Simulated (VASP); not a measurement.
# LaAs: single point with r2SCAN

System: LaAs, a slab with vacuum.

```
La As
1.0
     4.94710    0.00000    0.00000
    -2.47355    4.28432    0.00000
     0.00000    0.00000   24.60000
La As
1 1
Direct
  0.33333 0.66667 0.33329
  0.66667 0.33333 0.33338
```

```
Program             : VASP 6.6.1
Task                : single point
Functional          : r2SCAN
Potentials or basis : VASP PAW PBE potentials, release 64 (La, As)
Cutoff              : 440 eV
k mesh              : 6 × 6 × 1
Occupations         : gaussian, width 0.01 eV
Spin                : no spin polarisation
```

```yaml
Band_gap_on_the_k_mesh: 1.63 eV (least direct gap 1.85 eV)
```

Levels at points of the mesh, in eV from the valence-band top:
```csv
k point,band 6,band 7,band 8,band 9,band 10,band 11
"(0.00, 0.00, 0.00)",-1.41,-1.41,-0.43,1.63,2.56,2.65
"(0.50, 0.00, 0.00)",-1.31,-0.82,-0.15,2.25,2.52,2.61
```

Run time: 7.2 min on 1 thread of Intel Xeon 8481C, with other jobs on the host, peak memory 0.57 GiB.

Caveat: spin-orbit coupling is left out, which moves the levels of the heavy elements.
